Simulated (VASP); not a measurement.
ZrOF2:

```
CELL_PARAMETERS angstrom
3.04541 0.00000 0.00000
0.00000 3.04541 0.00000
0.00000 0.00000 4.28937
ATOMIC_POSITIONS crystal
Zr 0.50000 0.50000 0.50000
O 0.00000 0.00000 0.00000
F 0.50000 0.00000 0.73826
F 0.00000 0.50000 0.26174
```

The cell was generated, and may not be a known phase.

| Quantity | Value |
| --- | --- |
| Program | VASP 6.6.1 |
| Task | relaxation of cell and atoms |
| Functional | PBE |
| Potentials or basis | VASP PAW PBE potentials, release 64 (Zr_sv, O_h, F_h) |
| Cutoff | 1350 eV |
| k mesh | 6 × 6 × 4 |
| Occupations | gaussian, width 0.1 eV |
| Spin | no spin polarisation |

At the start: pressure 99.6 GPa; volume 9.95 Å³/atom.

**Question.** Where does the relaxation end?

**Answer.** Over 15 steps the energy falls by 1795.4 meV/atom and the volume is 15.04 Å³/atom (+51.3 %); space group P-4m2 (No. 115, to 0.1 Å) before, P4/mmm (No. 123, to 0.1 Å).

Step by step:
```tsv
step	energy change (eV)	largest force (eV/Å)	pressure (GPa)	volume (Å³)
1	0.0000	0.2476	99.58	39.78
2	-2.5552	3.1816	-18.97	86.68
3	-4.5747	3.1197	-2.33	60.74
4	-5.5892	2.5502	-4.16	62.15
5	-6.6018	1.1124	-12.22	64.81
6	-7.0169	0.1604	8.20	55.42
7	-7.0603	0.3717	2.24	57.44
8	-7.0602	0.3569	2.62	57.30
9	-7.0955	0.2954	1.69	58.08
10	-7.1528	0.1711	-1.16	60.44
11	-7.1570	0.1402	-2.16	61.24
12	-7.1685	0.0536	0.74	60.44
13	-7.1690	0.0650	0.25	60.57
14	-7.1740	0.0539	0.13	60.46
15	-7.1815	0.0184	-0.31	60.18
```

Final structure:
```xyz
4
Lattice="3.9745 0.0000 0.0000 0.0000 3.9745 0.0000 0.0000 0.0000 3.8097" Properties=species:S:1:pos:R:3 pbc="T T T"
Zr    1.9872    1.9872    1.9048
O     0.0000    0.0000    0.0000
F     1.9872    0.0000    1.9273
F     0.0000    1.9872    1.8823
```

Caveat: the k points lie up to 0.41 Å⁻¹ apart in the final cell; the volume moved by over 15 % at a fixed basis, so the end points are rough.

Cost: the PBE cell relaxation behind this (4 atoms in its input) needed 18 min of wall time on one MPI rank of Intel Xeon Platinum 8259CL (Skylake/Cascade Lake). Command: `mpirun -np 1 vasp_std > vasp.out`. The host was shared with other jobs.
